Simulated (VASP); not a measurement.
Here is a VASP 6.6.1 calculation.

Contents of POSCAR:

```
LiHF2
1.0
    2.5474960000     -1.5348990000      0.0000000000
    2.5474960000      1.5348990000      0.0000000000
   -2.5269440000      0.0000000000      4.2015200000
Li H F
1 1 2
Direct
    0.0000000000      0.0000000000      0.0000000000
    0.0000000000      0.0000000000      0.5000000000
    0.2098030000      0.2098030000      0.7507020000
    0.8000105581      0.8000105581      0.2492980000
```

File INCAR.step1:

```
SYSTEM = LiHF2
PREC = Accurate ; ENCUT = 830
ISMEAR = 0 ; SIGMA = 0.01
LREAL = .False. ; LASPH = .True.
NELM = 120 ; NBANDS = 17
GGA = PE ; ALGO = Normal
EDIFF = 1E-5 ; LWAVE = .True.
LCHARG = .False. ; GGA_COMPAT = .False.
```

Contents of INCAR.step2:

```
SYSTEM = LiHF2
PREC = Accurate ; ENCUT = 830
EDIFF = 1E-6 ; ISMEAR = 0
SIGMA = 0.01 ; LREAL = .False.
LASPH = .True. ; NELM = 120
ALGO = Normal ; ISIF = 2
LWAVE = .False. ; LCHARG = .True.
METAGGA = R2SCAN ; LMIXTAU = .True.
LELF = .True. ; LVHAR = .True.
NBANDS = 17 ; ISTART = 1
GGA_COMPAT = .False.
```

The input KPOINTS:

```
Automatic mesh
0
Gamma
  4 4 3
  0 0 0
```

Potentials or basis: VASP PAW PBE potentials, release 64 (Li_sv, H, F).

Run with:

```bash
$ cat potpaw_PBE.64/Li_sv/POTCAR potpaw_PBE.64/H/POTCAR potpaw_PBE.64/F/POTCAR > POTCAR
$ cp INCAR.step1 INCAR
$ mpirun -np 1 vasp_std > vasp.out
$ cp INCAR.step2 INCAR
$ mpirun -np 1 vasp_std > vasp.out
```

**Question.** Predict the largest force.

**Answer.** 0.315 eV/Å.

**Question.** Estimate the pressure.

**Answer.** -0.4 GPa.

**Question.** Predict the band gap on the k mesh.

**Answer.** 9.46 eV (least direct gap 9.46 eV).

Forces in eV/Å, atoms in the order of the input:
```
Li   0.043  0.000 -0.026
H    0.118  0.000  0.021
F    0.001  0.000  0.276
F   -0.162  0.000 -0.270
```

Caveat: the k points lie up to 0.63 Å⁻¹ apart; the PAW data sets were made with another functional, which shifts forces and pressure a little.

Cost: the r2SCAN single point behind this (4 atoms in its input) took 61 s on one MPI rank of Intel Xeon 8259CL. The host was shared with other jobs, which can slow a run.
